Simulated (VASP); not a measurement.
# TlCl: relaxation of cell and atoms with PBE

Crystal: TlCl.

```
CELL_PARAMETERS angstrom
3.83400 0.00000 0.00000
0.00000 3.83400 0.00000
0.00000 0.00000 3.83400
ATOMIC_POSITIONS crystal
Tl 0.00000 0.00000 0.00000
Cl 0.50000 0.50000 0.50000
```

```yaml
Program: VASP 6.6.1
Task: relaxation of cell and atoms
Functional: PBE
Potentials_or_basis: VASP PAW PBE potentials, release 64 (Tl_d, Cl)
Cutoff: 500 eV
k_mesh: 7 × 7 × 7
Occupations: fermi-dirac, width 0.05 eV
Spin: no spin polarisation
Dipole_correction: no
Further_INCAR_settings: ALGO = Normal; EDIFF = 1e-07; IBRION = 2; EDIFFG = -0.01; NSW = 60; ISIF = 3
```

| Item | Value |
| --- | --- |
| Relaxed volume | 29.60 Å³/atom |
| Relaxed cell | a = 3.897 Å, b = 3.897 Å, c = 3.897 Å, α = 90.00°, β = 90.00°, γ = 90.00° |
| Space group after relaxing (to 0.05 Å) | Pm-3m (No. 221) |
| Energy gained by relaxing | 4.9 meV/atom |
| Ionic steps | 3 |
| Pressure after relaxing | 0.0 GPa |
| Band gap on the k mesh | 2.60 eV, direct |

The path:
| step | energy change (eV) | largest force (eV/Å) | pressure (GPa) | volume (Å³) |
| --- | --- | --- | --- | --- |
| 1 | 0.0000 | 0.0000 | 1.20 | 56.36 |
| 2 | -0.0086 | 0.0000 | 0.40 | 58.10 |
| 3 | -0.0099 | 0.0000 | -0.03 | 59.20 |

Final structure:
```
Tl Cl
1.0
     3.89733    0.00000    0.00000
     0.00000    3.89733    0.00000
     0.00000    0.00000    3.89733
Tl Cl
1 1
Direct
  0.00000 0.00000 0.00000
  0.50000 0.50000 0.50000
```

Levels at points of the mesh, in eV from the valence-band top:
```csv
k point,band 7,band 8,band 9,band 10,band 11,band 12,band 13,band 14
"(0.00, 0.00, 0.00)",-4.30,-1.16,-1.16,-1.16,7.78,7.78,7.78,8.10
```

Run time: 16 s on 1 thread of Intel(R) Xeon(R) 6975P-C (Granite Rapids), with other jobs on the host, peak memory 0.16 GiB.

Caveat: spin-orbit coupling is left out, which moves the levels of the heavy elements. Zero-point motion and thermal expansion aren't in these numbers.
